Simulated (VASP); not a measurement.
# La (P6_3/mmc) in VASP: further runs, part 2 of 2

VASP 6.6.1.

### Step 3. Single point, LDA

Input file INCAR:

```
PREC = Accurate
ENCUT = 520
EDIFF = 1E-6
ISMEAR = 1
SIGMA = 0.1
LREAL = F
LASPH = T
NELM = 60
ALGO = Normal
ISIF = 2
LWAVE = F
LCHARG = F
NBANDS = 30
```

Input file KPOINTS:

```
Automatic mesh
0
Gamma
  10 10 3
```

Input file POSCAR:

```
La
1.0
    3.5996230182      0.0000000000      0.0000000000
   -1.7998115091      3.1173649778      0.0000000000
    0.0000000000      0.0000000000     11.5524372057
La
4
Direct
    0.0000000000      1.0000000000      0.0000000000
    1.0000000000      1.0000000000      0.5000000000
    0.3333333333      0.6666666667      0.7500000000
    0.6666666667      0.3333333333      0.2500000000
```

Potentials or basis: VASP PAW LDA potentials, release 64 (La).

Run with:

```bash
$ cat potpaw_LDA.64/La/POTCAR > POTCAR
$ mpirun -np 1 vasp_std > vasp.out
```

OUTCAR:

```text
PREC = Accurate
   ENCUT = 520
   EDIFF = 1E-6
   ISMEAR = 1
   LREAL = F
   LASPH = T
   NELM = 60
   ISIF = 2

 ion  position               nearest neighbor table
   1  0.000  0.000  0.000-   3 3.56   4 3.56   3 3.56   4 3.56   4 3.56   3 3.56
   2  0.000  0.000  0.500-   3 3.56   4 3.56   3 3.56   4 3.56   4 3.56   3 3.56
   3  0.333  0.667  0.750-   1 3.56   2 3.56   1 3.56   2 3.56   1 3.56   2 3.56
   4  0.667  0.333  0.250-   1 3.56   2 3.56   1 3.56   2 3.56   1 3.56   2 3.56

  LATTYP: Found a hexagonal cell.
 ALAT       =     3.5996230182
 C/A-ratio  =     3.2093464086

  Lattice vectors:

 A1 = (   3.5996230182,   0.0000000000,   0.0000000000)
 A2 = (  -1.7998115091,   3.1173649778,   0.0000000000)
 A3 = (   0.0000000000,   0.0000000000,  11.5524372057)

Analysis of symmetry for initial positions (statically):
=====================================================================
 Subroutine PRICEL returns:
 Original cell was already a primitive cell.

 Routine SETGRP: Setting up the symmetry group for a
 hexagonal supercell.

 Subroutine GETGRP returns: Found 24 space group operations
 (whereof 12 operations were pure point group operations)
 out of a pool of 24 trial point group operations.

The static configuration has the point symmetry D_3d.
 The point group associated with its full space group is D_6h.

Analysis of symmetry for dynamics (positions and initial velocities):
=====================================================================
 Subroutine PRICEL returns:
 Original cell was already a primitive cell.

 Routine SETGRP: Setting up the symmetry group for a
 hexagonal supercell.

 Subroutine GETGRP returns: Found 24 space group operations
 (whereof 12 operations were pure point group operations)
 out of a pool of 24 trial point group operations.

The dynamic configuration has the point symmetry D_3d.
 The point group associated with its full space group is D_6h.

 Subroutine INISYM returns: Found 24 space group operations
 (whereof 12 operations are pure point group operations),
 and found     1 'primitive' translations

----------------------------------------------------------------------------------------

                                     Primitive cell

  volume of cell :     129.6338

  direct lattice vectors                    reciprocal lattice vectors
     3.599623018  0.000000000  0.000000000     0.277806869  0.160391871  0.000000000
    -1.799811509  3.117364978  0.000000000     0.000000000  0.320783741  0.000000000
     0.000000000  0.000000000 11.552437206     0.000000000  0.000000000  0.086561821

  length of vectors
     3.599623018  3.599623018 11.552437206     0.320783741  0.320783741  0.086561821

  position of ions in fractional coordinates (direct lattice)
     0.000000000  0.000000000  0.000000000
     0.000000000  0.000000000  0.500000000
     0.333333333  0.666666667  0.750000000
     0.666666667  0.333333333  0.250000000

  ion indices of the primitive-cell ions
   primitive index   ion index
                 1           1
                 2           2
                 3           3
                 4           4

[... 21 lines left out ...]
 Subroutine IBZKPT returns following result:
 ===========================================

 Found     28 irreducible k-points:

 Following reciprocal coordinates:
            Coordinates               Weight
  0.000000  0.000000  0.000000      1.000000
  0.100000  0.000000  0.000000      6.000000
  0.200000  0.000000  0.000000      6.000000
  0.300000  0.000000  0.000000      6.000000
  0.400000  0.000000  0.000000      6.000000
  0.500000  0.000000  0.000000      3.000000
[... 16 lines left out ...]
  0.300000  0.100000  0.333333     24.000000
  0.400000  0.100000  0.333333     24.000000
 [... further k-points ...]
   k-points           NKPTS =     28   k-points in BZ     NKDIM =     28   number of bands    NBANDS=     30
   number of dos      NEDOS =    301   number of ions     NIONS =      4
   total plane-waves  NPLWV =  70560
   dimension x,y,z NGX =    28 NGY =   28 NGZ =   90
   dimension x,y,z NGXF=    56 NGYF=   56 NGZF=  180
   ions per type =               4
   NGX,Y,Z   is equivalent  to a cutoff of  12.93, 12.93, 12.95 a.u.
   NGXF,Y,Z  is equivalent  to a cutoff of  25.86, 25.86, 25.90 a.u.
 SYSTEM =  unknown system
   PREC   = accura    normal or accurate (medium, high low for compatibility)
   ISTART =      0    job   : 0-new  1-cont  2-samecut
   ICHARG =      2    charge: 1-file 2-atom 10-const
   ISPIN  =      1    spin polarized calculation?
   LNONCOLLINEAR =      F non collinear calculations
   LSORBIT =      F    spin-orbit coupling
   LASPH  =      T    aspherical Exc in radial PAW
   ENCUT  =  520.0 eV  38.22 Ry    6.18 a.u.   6.69  6.69 21.48*2*pi/ulx,y,z
   NELM   =     60;   NELMIN=  2; NELMDL= -5     # of ELM steps
   EDIFF  = 0.1E-05   stopping-criterion for ELM
   LREAL  =      F    real-space projection
   EDIFFG = 0.1E-04   stopping-criterion for IOM
   NSW    =      0    number of steps for IOM
   IBRION =     -1    ionic relax: 0-MD 1-quasi-New 2-CG
   NFREE  =      0    steps in history (QN), initial steepest desc. (CG)
   ISIF   =      2    stress and relaxation
   ISYM   =      2    0-nonsym 1-usesym 2-fastsym
   POTIM  = 0.5000    time-step for ionic-motion
   TEBEG  =    0.0;   TEEND  =   0.0 temperature during run
   PSTRESS=    0.0 pullay stress
   NELECT =      44.0000    total number of electrons
   NUPDOWN=      -1.0000    fix difference up-down
   EMIN   =  10.00;   EMAX   =-10.00  energy-range for DOS
   EFERMI =   0.00;   METHOD = LEGACY
   ISMEAR =     1;   SIGMA  =   0.10  broadening in eV -4-tet -1-fermi 0-gaus
   EFERMI_NEDOS =   21; number of points for ismear=-14 and -15
   IALGO  =     38    algorithm
   IMIX   =      4    mixing-type and parameters
     AMIX     =   0.40;   BMIX     =  1.00
     AMIX_MAG =   1.60;   BMIX_MAG =  1.00
  volume/ion in A,a.u.               =      32.41       218.70
  Fermi-wavevector in a.u.,A,eV,Ry     =   1.141965  2.158002 17.743154  1.304085
  Thomas-Fermi vector in A             =   2.278664
   LORBIT       =      0    0 simple, 1 ext, 2 COOP (PROOUT), +10 PAW based schemes
   GGA     = CA    functional components
   LHFCALC =     F    Hartree Fock is set to
   AEXX    =    0.0000 exact exchange contribution
   IVDW    =     0    specifies the selected vdW correction
   LEPSILON=     F    determine dielectric tensor
   LRPA    =     F    only Hartree local field effects (RPA)
 non-spin polarized calculation
 Methfessel and Paxton  Order N= 1 SIGMA  =   0.10
  energy-cutoff  :      520.00
  volume of cell :      129.63
 maximum number of plane-waves:      3523
 NGX is ok and might be reduce to    28

 number of electron      44.0000002 magnetization

 Free energy of the ion-electron system (eV)
  ---------------------------------------------------
  ext. energy  EPLUGINS =         0.00000000
  ---------------------------------------------------
  free energy    TOTEN  =       -22.30777141 eV

  energy without entropy =      -22.30312969  energy(sigma->0) =      -22.30622417

 E-fermi :   9.1118     XC(G=0): -10.3297

 val. band max:        9.1051148805   @ k =   0.3000   0.2000   0.0000
 cond. band min:       9.1134970110   @ k =   0.2000   0.2000   0.3333
 fundamental gap:      0.0083821305
 Fermi energy:         9.1118485923

 k-point     1 :       0.0000    0.0000    0.0000
  band No.  band energies     occupation
      1     -23.5813      2.00000
      2     -23.4146      2.00000
      3     -23.3994      2.00000
      4     -23.2227      2.00000
      5      -8.3115      2.00000
      6      -7.3436      2.00000
[... 781 lines left out ...]
     29      10.8561     -0.00000
     30      10.9001     -0.00000

 [... further k-points ...]

------------------------ aborting loop because EDIFF is reached ----------------------------------------

  FORCE on cell =-STRESS in cart. coord.  units (eV):
  Direction    XX          YY          ZZ          XY          YZ          ZX
  --------------------------------------------------------------------------------------
  -------------------------------------------------------------------------------------
  Total       -0.0756876     -0.0756876     -0.3568072      0.0000000      0.0000000      0.0000000
  in kB       -0.9354422     -0.9354422     -4.4098706      0.0000000      0.0000000      0.0000000
  external PRESSURE =      -2.0935850 kB  Pullay stress =       0.0000000 kB

 VOLUME and BASIS-vectors are now :
 -----------------------------------------------------------------------------
  energy-cutoff  :      520.00
  volume of cell :      129.63
      direct lattice vectors                 reciprocal lattice vectors
     3.599623018  0.000000000  0.000000000     0.277806869  0.160391871  0.000000000
    -1.799811509  3.117364978  0.000000000     0.000000000  0.320783741  0.000000000
     0.000000000  0.000000000 11.552437206     0.000000000  0.000000000  0.086561821

 POSITION                                       TOTAL-FORCE (eV/Angst)
 -----------------------------------------------------------------------------------
      0.00000      0.00000      0.00000        -0.000000     -0.000000     -0.000000
      0.00000      0.00000      5.77622        -0.000000     -0.000000     -0.000000
     -0.00000      2.07824      8.66433         0.000000      0.000000     -0.000000
      1.79981      1.03912      2.88811         0.000000     -0.000000      0.000000
 -----------------------------------------------------------------------------------
    total drift:                               -0.000000      0.000000      0.000000

  FREE ENERGIE OF THE ION-ELECTRON SYSTEM (eV)
  ---------------------------------------------------
  free  energy   TOTEN  =       -22.3077714096 eV

  energy  without entropy=      -22.3031296897  energy(sigma->0) =      -22.30622417
```

It took 3.3 min on 1 thread of Intel Xeon 8259CL, shared host; peak memory 0.26 GiB.

Results:

```
Free energy            : -22.3078 eV
Pressure               : -0.2 GPa
Band gap on the k mesh : zero (bands 22 and 23 overlap by 1.10 eV)
```

Stress tensor (GPa, compression positive):
```
-0.09  0.00  0.00
 0.00 -0.09  0.00
 0.00  0.00 -0.44
```

Levels at points of the mesh, in eV from the Fermi level:
```
           k point  band 18  band 19  band 20  band 21  band 22  band 23  band 24  band 25  band 26  band 27
(0.00, 0.00, 0.00)    -1.99    -1.77    -1.76     0.55     0.73     1.17     1.20     1.21     1.23     1.29
(0.50, 0.00, 0.00)    -2.16    -1.88    -1.30    -0.90    -0.33    -0.26     0.43     1.08     1.13     1.39
```

Caveat: spin-orbit coupling is left out, which moves the levels of the heavy elements.
